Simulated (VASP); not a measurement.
# Si (a cell with a defect) in VASP: single point with PBEsol

Aim: the single point of Si (a cell with a defect) with PBEsol.

Everything below comes from runs of VASP 6.6.1. Logs are shortened: lines on timing, memory, paths and dates and some standing lists are left out, and cuts for length are marked.

### 1 The cell of the first run

The cell holds a defect, 63 atoms: a = 10.866 Å, b = 10.866 Å, c = 10.866 Å, α = 90.00°, β = 90.00°, γ = 90.00°.

### 2 Single point, PBEsol, collinear spin

The input, INCAR:

```
  ALGO = Normal
  EDIFF = 1E-6
  ENCUT = 400
  GGA = PS
  GGA_COMPAT = False
  ISIF = 2
  ISMEAR = -1
  ISPIN = 2
  ISYM = -1
  LASPH = True
  LCHARG = False
  LORBIT = 11
  LREAL = Auto
  LWAVE = False
  MAGMOM = 0 0 0 0 0 0 0 0 0 0 0 0 0 0 0.25 0 0 0 0 0 0 0 0 0 0.25 0 0 0 0 0 0 0 0 0 0 0 0 0 0 0 0 0.25 0 0 0 0 0 0 0 0 0 0 0 0 0 0 0 0 0 0.25 0 0 0
  NBANDS = 167
  NELECT = 251.0
  NELM = 200
  PREC = Accurate
  SIGMA = 0.05
```

The input, KPOINTS:

```
explicit points
1
Reciprocal
  0.25000000   0.25000000   0.25000000 1
```

The input, POSCAR:

```
Si
1.0
   10.8655790000      0.0000000000      0.0000000000
    0.0000000000     10.8655790000      0.0000000000
    0.0000000000      0.0000000000     10.8655790000
Si
63
Direct
    0.9997370000      0.0000240000      0.9999640000
    0.9993240000      0.9998220000      0.5012760000
    0.9992990000      0.5013410000      0.9996140000
    0.9998830000      0.4999000000      0.4998420000
    0.5010060000      0.9998440000      0.9996510000
    0.4996590000      0.0002520000      0.4998530000
    0.4996160000      0.4999140000      0.0001040000
    0.1244580000      0.1248450000      0.1247650000
    0.1255830000      0.1258580000      0.6251060000
    0.1255050000      0.6251880000      0.1256660000
    0.1240610000      0.6253350000      0.6253020000
    0.6248160000      0.1259440000      0.1259420000
    0.6251400000      0.1242830000      0.6254170000
    0.6250860000      0.6253670000      0.1242770000
    0.6197360000      0.6197100000      0.6197660000
    0.2498530000      0.2502830000      0.9997460000
    0.2512050000      0.2514850000      0.4989320000
    0.2499380000      0.7495390000      0.9998880000
    0.2533670000      0.7469440000      0.5022280000
    0.7491890000      0.2501870000      0.0000030000
    0.7463470000      0.2538360000      0.5021960000
    0.7499510000      0.7502260000      0.9993390000
    0.7473740000      0.7475780000      0.5006930000
    0.3748090000      0.3750360000      0.1246540000
    0.3791610000      0.3791830000      0.6170130000
    0.3738210000      0.8737780000      0.1260840000
    0.3761360000      0.8750820000      0.6255610000
    0.8731930000      0.3742550000      0.1262680000
    0.8748160000      0.3762020000      0.6255790000
    0.8747240000      0.8750190000      0.1249680000
    0.8737840000      0.8740880000      0.6251070000
    0.2499060000      0.9998600000      0.2501840000
    0.2499390000      0.9999610000      0.7494320000
    0.2510310000      0.4989000000      0.2512440000
    0.2536010000      0.5022420000      0.7466400000
    0.7491920000      0.9999650000      0.2501530000
    0.7499740000      0.9993310000      0.7502580000
    0.7462860000      0.5022360000      0.2539190000
    0.7473540000      0.5006340000      0.7475410000
    0.3747800000      0.1247800000      0.3749870000
    0.3737800000      0.1262740000      0.8735970000
    0.3784500000      0.6177110000      0.3785870000
    0.3760640000      0.6256590000      0.8749740000
    0.8731940000      0.1262940000      0.3741410000
    0.8747010000      0.1250260000      0.8750060000
    0.8748090000      0.6256530000      0.3761870000
    0.8736950000      0.6251560000      0.8739590000
    0.9993920000      0.2502370000      0.2501720000
    0.9997310000      0.2501620000      0.7494860000
    0.9997390000      0.7495120000      0.2501160000
    0.9990700000      0.7502010000      0.7501600000
    0.4987650000      0.2516880000      0.2516250000
    0.5019320000      0.2536680000      0.7468030000
    0.5019910000      0.7469770000      0.2535510000
    0.5005670000      0.7475220000      0.7474590000
    0.1243950000      0.3750350000      0.3749990000
    0.1259270000      0.3742410000      0.8735270000
    0.1258250000      0.8737620000      0.3741070000
    0.1247190000      0.8749950000      0.8749200000
    0.6163010000      0.3797850000      0.3799170000
    0.6253440000      0.3762580000      0.8750360000
    0.6253670000      0.8750760000      0.3763140000
    0.6248370000      0.8740690000      0.8740560000
```

Potentials or basis: VASP PAW PBE potentials, release 64 (Si).

Launch:

```console
> cat potpaw_PBE.64/Si/POTCAR > POTCAR
> mpirun -np 1 vasp_std > vasp.out
```

OUTCAR:

```text
EDIFF = 1E-6
   ENCUT = 400
   GGA = PS
   ISIF = 2
   ISMEAR = -1
   ISPIN = 2
   ISYM = -1
   LASPH = True
   LORBIT = 11
   LREAL = Auto
   NELECT = 251.0
   NELM = 200
   PREC = Accurate

 ion  position               nearest neighbor table
   1  1.000  0.000  1.000-   8 2.35  45 2.35  30 2.35  59 2.35
   2  0.999  1.000  0.501-  31 2.35   9 2.36  58 2.38  44 2.38
   3  0.999  0.501  1.000-  47 2.35  10 2.36  57 2.38  28 2.38
   4  1.000  0.500  0.500-  56 2.35  46 2.35  29 2.35  11 2.35
   5  0.501  1.000  1.000-  63 2.35  12 2.36  26 2.38  41 2.38
   6  0.500  0.000  0.500-  40 2.35  27 2.35  62 2.35  13 2.35
   7  0.500  0.500  0.000-  24 2.35  43 2.35  61 2.35  14 2.35
   8  0.124  0.125  0.125-   1 2.35  16 2.36  32 2.36  48 2.36
   9  0.126  0.126  0.625-  49 2.35  33 2.35   2 2.36  17 2.37
  10  0.126  0.625  0.126-  50 2.35  18 2.35   3 2.36  34 2.37
  11  0.124  0.625  0.625-  35 2.35  19 2.35  51 2.35   4 2.35
  12  0.625  0.126  0.126-  20 2.35  36 2.35   5 2.36  52 2.37
  13  0.625  0.124  0.625-  53 2.35  21 2.35  37 2.35   6 2.35
  14  0.625  0.625  0.124-  54 2.35  38 2.35  22 2.35   7 2.35
  15  0.620  0.620  0.620-  39 2.35  23 2.35  55 2.35
  16  0.250  0.250  1.000-  41 2.35  57 2.35  24 2.35   8 2.36
  17  0.251  0.251  0.499-  25 2.35  40 2.35  56 2.35   9 2.37
  18  0.250  0.750  1.000-  26 2.35  10 2.35  43 2.35  59 2.36
  19  0.253  0.747  0.502-  11 2.35  27 2.35  42 2.37  58 2.40
  20  0.749  0.250  0.000-  28 2.35  12 2.35  61 2.35  45 2.36
  21  0.746  0.254  0.502-  13 2.35  29 2.35  60 2.37  44 2.40
  22  0.750  0.750  0.999-  47 2.35  63 2.35  14 2.35  30 2.35
[... 24 lines left out ...]
  47  0.874  0.625  0.874-  22 2.35  51 2.35   3 2.35  39 2.37
  48  0.999  0.250  0.250-  44 2.35  28 2.35  56 2.35   8 2.36
[... 9 lines left out ...]
  58  0.126  0.874  0.374-  32 2.35  50 2.35   2 2.38  19 2.40
  59  0.125  0.875  0.875-   1 2.35  51 2.35  18 2.36  33 2.36
  60  0.616  0.380  0.380-  52 2.35  21 2.37  38 2.37
  61  0.625  0.376  0.875-  39 2.35  53 2.35   7 2.35  20 2.35
  62  0.625  0.875  0.376-  23 2.35  54 2.35   6 2.35  36 2.35
  63  0.625  0.874  0.874-  37 2.35  22 2.35   5 2.35  55 2.37

IMPORTANT INFORMATION: All symmetrisations will be switched off!
NOSYMM: (Re-)initialisation of all symmetry stuff for point group C_1.

----------------------------------------------------------------------------------------

                                     Primitive cell

  volume of cell :    1282.7990

  direct lattice vectors                    reciprocal lattice vectors
    10.865579000  0.000000000  0.000000000     0.092033752  0.000000000  0.000000000
     0.000000000 10.865579000  0.000000000     0.000000000  0.092033752  0.000000000
     0.000000000  0.000000000 10.865579000     0.000000000  0.000000000  0.092033752

  length of vectors
    10.865579000 10.865579000 10.865579000     0.092033752  0.092033752  0.092033752

  position of ions in fractional coordinates (direct lattice)
     0.999737000  0.000024000  0.999964000
     0.999324000  0.999822000  0.501276000
     0.999299000  0.501341000  0.999614000
     0.999883000  0.499900000  0.499842000
     0.501006000  0.999844000  0.999651000
     0.499659000  0.000252000  0.499853000
[... 55 lines left out ...]
     0.625367000  0.875076000  0.376314000
     0.624837000  0.874069000  0.874056000

  ion indices of the primitive-cell ions
   primitive index   ion index
                 1           1
                 2           2
                 3           3
                 4           4
                 5           5
                 6           6
[... 55 lines left out ...]
                62          62
                63          63

----------------------------------------------------------------------------------------

 KPOINTS: explicit points

Read explicit list of k-points.

 Found      1 k-points:

 Following reciprocal coordinates:
            Coordinates               Weight
  0.250000  0.250000  0.250000      1.000000
   k-points           NKPTS =      1   k-points in BZ     NKDIM =      1   number of bands    NBANDS=    167
   number of dos      NEDOS =    301   number of ions     NIONS =     63
   total plane-waves  NPLWV = 373248
   dimension x,y,z NGX =    72 NGY =   72 NGZ =   72
   dimension x,y,z NGXF=   144 NGYF=  144 NGZF=  144
   ions per type =              63
   NGX,Y,Z   is equivalent  to a cutoff of  11.02, 11.02, 11.02 a.u.
   NGXF,Y,Z  is equivalent  to a cutoff of  22.03, 22.03, 22.03 a.u.
 SYSTEM =  unknown system
   PREC   = accura    normal or accurate (medium, high low for compatibility)
   ISTART =      0    job   : 0-new  1-cont  2-samecut
   ICHARG =      2    charge: 1-file 2-atom 10-const
   ISPIN  =      2    spin polarized calculation?
   LNONCOLLINEAR =      F non collinear calculations
   LSORBIT =      F    spin-orbit coupling
   LASPH  =      T    aspherical Exc in radial PAW
   ENCUT  =  400.0 eV  29.40 Ry    5.42 a.u.  17.72 17.72 17.72*2*pi/ulx,y,z
   NELM   =    200;   NELMIN=  2; NELMDL= -5     # of ELM steps
   EDIFF  = 0.1E-05   stopping-criterion for ELM
   LREAL  =      T    real-space projection
   EDIFFG = 0.1E-04   stopping-criterion for IOM
   NSW    =      0    number of steps for IOM
   IBRION =     -1    ionic relax: 0-MD 1-quasi-New 2-CG
   NFREE  =      0    steps in history (QN), initial steepest desc. (CG)
   ISIF   =      2    stress and relaxation
   ISYM   =     -1    0-nonsym 1-usesym 2-fastsym
   POTIM  = 0.5000    time-step for ionic-motion
   TEBEG  =    0.0;   TEEND  =   0.0 temperature during run
   PSTRESS=    0.0 pullay stress
   NELECT =     251.0000    total number of electrons
   NUPDOWN=      -1.0000    fix difference up-down
   EMIN   =  10.00;   EMAX   =-10.00  energy-range for DOS
   EFERMI =   0.00;   METHOD = LEGACY
   ISMEAR =    -1;   SIGMA  =   0.05  broadening in eV -4-tet -1-fermi 0-gaus
   EFERMI_NEDOS =   21; number of points for ismear=-14 and -15
   IALGO  =     38    algorithm
   IMIX   =      4    mixing-type and parameters
     AMIX     =   0.40;   BMIX     =  1.00
     AMIX_MAG =   1.60;   BMIX_MAG =  1.00
  volume/ion in A,a.u.               =      20.36       137.41
  Fermi-wavevector in a.u.,A,eV,Ry     =   0.950415  1.796024 12.289984  0.903288
  Thomas-Fermi vector in A             =   2.078789
   LORBIT       =     11    0 simple, 1 ext, 2 COOP (PROOUT), +10 PAW based schemes
   GGA     = PS    functional components
   LHFCALC =     F    Hartree Fock is set to
   AEXX    =    0.0000 exact exchange contribution
   IVDW    =     0    specifies the selected vdW correction
   LEPSILON=     F    determine dielectric tensor
   LRPA    =     F    only Hartree local field effects (RPA)
 spin polarized calculation
  energy-cutoff  :      400.00
  volume of cell :     1282.80
 maximum number of plane-waves:     23294
 NGX is ok and might be reduce to    70

 number of electron     250.9999972 magnetization       0.9853202

 Free energy of the ion-electron system (eV)
  ---------------------------------------------------
  ext. energy  EPLUGINS =         0.00000000
  ---------------------------------------------------
  free energy    TOTEN  =      -364.14410983 eV

  energy without entropy =     -364.13762209  energy(sigma->0) =     -364.14086596

 E-fermi :   5.5269     XC(G=0):  -9.4820

 val. band max:        5.2694344600   @ k =   0.2500   0.2500   0.2500
 cond. band min:       5.7563817822   @ k =   0.2500   0.2500   0.2500
 fundamental gap:      0.4869473222
 Fermi energy:         5.5269095531

 spin component 1

 k-point     1 :       0.2500    0.2500    0.2500
  band No.  band energies     occupation
      1      -6.0975      1.00000
      2      -5.5841      1.00000
      3      -5.5829      1.00000
      4      -5.5135      1.00000
      5      -5.0752      1.00000
      6      -5.0741      1.00000
[... 129 lines left out ...]
    136       7.4331      0.00000
    137       7.4343      0.00000
 Fermi energy:         5.5269095531

 spin component 2

 k-point     1 :       0.2500    0.2500    0.2500
  band No.  band energies     occupation
      1      -6.0876      1.00000
      2      -5.5781      1.00000
      3      -5.5770      1.00000
      4      -5.4963      1.00000
      5      -5.0696      1.00000
      6      -5.0685      1.00000
[... 129 lines left out ...]
    136       7.4434      0.00000
    137       7.4447      0.00000
 [bands above 137 left out]

------------------------ aborting loop because EDIFF is reached ----------------------------------------

  FORCE on cell =-STRESS in cart. coord.  units (eV):
  Direction    XX          YY          ZZ          XY          YZ          ZX
  --------------------------------------------------------------------------------------
  -------------------------------------------------------------------------------------
  Total      -14.8275927    -14.7942317    -14.8227654     -4.5973307     -4.6682772     -4.5256100
  in kB      -18.5192165    -18.4775497    -18.5131873     -5.7419275     -5.8305375     -5.6523505
  external PRESSURE =     -18.5033178 kB  Pullay stress =       0.0000000 kB

 VOLUME and BASIS-vectors are now :
 -----------------------------------------------------------------------------
  energy-cutoff  :      400.00
  volume of cell :     1282.80
      direct lattice vectors                 reciprocal lattice vectors
    10.865579000  0.000000000  0.000000000     0.092033752  0.000000000  0.000000000
     0.000000000 10.865579000  0.000000000     0.000000000  0.092033752  0.000000000
     0.000000000  0.000000000 10.865579000     0.000000000  0.000000000  0.092033752

 POSITION                                       TOTAL-FORCE (eV/Angst)
 -----------------------------------------------------------------------------------
     10.86272      0.00026     10.86519         0.002068     -0.000310      0.001436
     10.85823     10.86364      5.44665         0.002233      0.000970      0.002351
     10.85796      5.44736     10.86138         0.002109      0.000239      0.002773
     10.86431      5.43170      5.43107        -0.000580      0.000646      0.000863
      5.44372     10.86388     10.86179         0.004331      0.000515      0.001979
      5.42908      0.00274      5.43119        -0.000954      0.000481     -0.000144
[... 55 lines left out ...]
      6.79497      9.50821      4.08887        -0.000212      0.003551     -0.003452
      6.78922      9.49727      9.49712        -0.003809      0.000096      0.000527
 -----------------------------------------------------------------------------------
    total drift:                               -0.005138     -0.010016     -0.007643

  FREE ENERGIE OF THE ION-ELECTRON SYSTEM (eV)
  ---------------------------------------------------
  free  energy   TOTEN  =      -364.1441098306 eV

  energy  without entropy=     -364.1376220862  energy(sigma->0) =     -364.14086596

 total charge

# of ion       s       p       d       tot
------------------------------------------
    1        0.752   0.935   0.000   1.687
    2        0.756   0.915   0.000   1.671
    3        0.756   0.915   0.000   1.671
    4        0.751   0.937   0.000   1.688
    5        0.756   0.915   0.000   1.671
    6        0.751   0.937   0.000   1.688
[... 55 lines left out ...]
   62        0.752   0.937   0.000   1.689
   63        0.752   0.932   0.000   1.684
--------------------------------------------------
tot         47.617  58.034   0.000 105.651

 magnetization (x)

# of ion       s       p       d       tot
------------------------------------------
    1        0.000  -0.000   0.000  -0.000
    2        0.003   0.004   0.000   0.007
    3        0.003   0.004   0.000   0.007
    4        0.000   0.000   0.000   0.000
    5        0.003   0.004   0.000   0.007
    6        0.000   0.000   0.000   0.000
[... 55 lines left out ...]
   62        0.000  -0.000   0.000  -0.000
   63        0.006   0.011   0.000   0.017
--------------------------------------------------
tot          0.113   0.240   0.000   0.353
```

It took 12 min on 1 thread of Intel Xeon 8259CL, shared host; peak memory 1.1 GiB.

Results:

| Item | Value |
| --- | --- |
| Free energy | -364.1441 eV |
| Largest force | 0.014 eV/Å |
| Net moment | 0.99 μB per cell |
| Site moments | Si -0.00, +0.01, +0.00, +0.19, +0.02 (each value once) μB |
| Valence electrons inside the program's atomic spheres | Si 1.69, 1.67, 1.68, 1.64, 1.61, 1.60 (each value once) |

Forces in eV/Å, atoms in the order of the input:
```
Si   0.002  0.000  0.001
Si   0.002  0.001  0.002
Si   0.002  0.000  0.003
Si  -0.001  0.001  0.001
Si   0.004  0.001  0.002
Si  -0.001  0.000  0.000
Si   0.001  0.001  0.001
Si  -0.003  0.000 -0.001
Si   0.001 -0.001 -0.002
Si   0.001 -0.002  0.001
Si  -0.007  0.002  0.001
Si  -0.002  0.000 -0.001
Si   0.000 -0.003  0.000
Si   0.001  0.001 -0.006
Si  -0.003  0.003 -0.001
Si   0.002  0.001  0.003
Si  -0.001  0.000  0.005
Si   0.000 -0.002 -0.003
Si   0.000  0.001 -0.004
Si   0.000  0.001 -0.001
Si  -0.001  0.002 -0.005
Si  -0.001  0.003 -0.001
Si  -0.004 -0.005  0.009
Si  -0.003 -0.004 -0.002
Si   0.003  0.003 -0.005
Si   0.002  0.000  0.002
Si  -0.005  0.003  0.001
Si   0.001  0.001  0.000
Si   0.004  0.001 -0.002
Si   0.003  0.002 -0.003
Si  -0.001 -0.001 -0.002
Si   0.001  0.003  0.000
Si   0.000 -0.003 -0.002
Si  -0.002  0.005 -0.002
Si   0.000 -0.006  0.000
Si  -0.001  0.000  0.000
Si   0.001  0.000  0.000
Si  -0.002 -0.007  0.002
Si  -0.004  0.007 -0.003
Si  -0.002 -0.003 -0.003
Si   0.002 -0.002  0.001
Si   0.005 -0.011  0.008
Si  -0.002  0.000  0.003
Si   0.001  0.002  0.002
Si   0.004 -0.002  0.002
Si   0.003 -0.002  0.002
Si   0.001 -0.002  0.001
Si   0.002  0.002  0.001
Si  -0.003  0.000 -0.001
Si  -0.003  0.001 -0.001
Si   0.003  0.000  0.000
Si   0.007  0.000  0.001
Si  -0.004  0.003 -0.003
Si  -0.004  0.002 -0.002
Si   0.009 -0.003 -0.002
Si  -0.003 -0.004 -0.002
Si   0.001  0.003  0.002
Si   0.002  0.000  0.002
Si  -0.003  0.004  0.002
Si  -0.003  0.000 -0.004
Si   0.000 -0.001  0.003
Si   0.000  0.004 -0.003
Si  -0.004  0.000  0.001
```

Levels at points of the mesh, in eV from the Fermi level:
Spin up:
| k point | band 123 | band 124 | band 125 | band 126 | band 127 | band 128 | band 129 | band 130 |
| --- | --- | --- | --- | --- | --- | --- | --- | --- |
| (0.25, 0.25, 0.25) | -0.65 | -0.35 | -0.35 | -0.26 | 0.47 | 0.47 | 0.94 | 0.94 |
Spin down:
```
           k point  band 121  band 122  band 123  band 124  band 125  band 126  band 127  band 128  band 129  band 130
(0.25, 0.25, 0.25)     -0.81     -0.81     -0.65     -0.33     -0.33      0.23      0.50      0.50      0.95      0.95
```

Caveat: the cell carries a net charge on a neutralising background, which shifts energy and pressure; the cell is charged against a uniform background, so pressure and absolute levels hang on convention; the PAW data sets were made with another functional, which shifts forces and pressure a little.
